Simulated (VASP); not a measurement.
The system is SnS.

```xyz
8
Lattice="3.9592 0.0000 0.0000 0.0000 4.3073 0.0000 0.0000 0.0000 11.1215" Properties=species:S:1:pos:R:3 pbc="T T T"
Sn    0.9898    0.4953    1.3123
Sn    0.9898    1.6583    6.8731
Sn    2.9694    3.8120    9.8092
Sn    2.9694    2.6490    4.2484
S     2.9694    2.2484    1.6682
S     2.9694    4.2126    7.2290
S     0.9898    2.0589    9.4533
S     0.9898    0.0948    3.8925
```

Base run:

* Program: VASP 6.6.1
* Functional: r2SCAN
* Potentials or basis: VASP PAW PBE potentials, release 64 (Sn_d, S)
* Cutoff: 550 eV
* k mesh: 5 × 4 × 2, shifted
* Occupations: gaussian, width 0.2956 eV
* Spin: no spin polarisation

Its results: band gap on the k mesh 1.97 eV (least direct gap 2.25 eV); pressure 1.8 GPa; largest force 0.123 eV/Å.

Question: The run is repeated on the same cell with these changes: k mesh from 5 × 4 × 2, shifted to 5 × 4 × 2, through Γ. What comes out?

Answer: Band gap on the k mesh 0.97 eV (least direct gap 1.59 eV); pressure 1.9 GPa; largest force 0.141 eV/Å.

Caveats: so wide a smearing shifts energies and pressures; the PAW data sets were made with another functional, which shifts forces and pressure a little; spin-orbit coupling is left out, which moves the levels of the heavy elements; a shifted mesh leaves out Γ, where band edges can lie (at least some runs).

A k mesh can miss the band edges.

Run times: of two timed runs behind this (r2SCAN single point; inputs of 8 atoms), the shorter took 6.6 min of wall time and the longer 17 min, on one MPI rank of AMD EPYC 9755. Launch command: `mpirun -np 1 vasp_std > vasp.out`. The hosts were shared with other jobs.
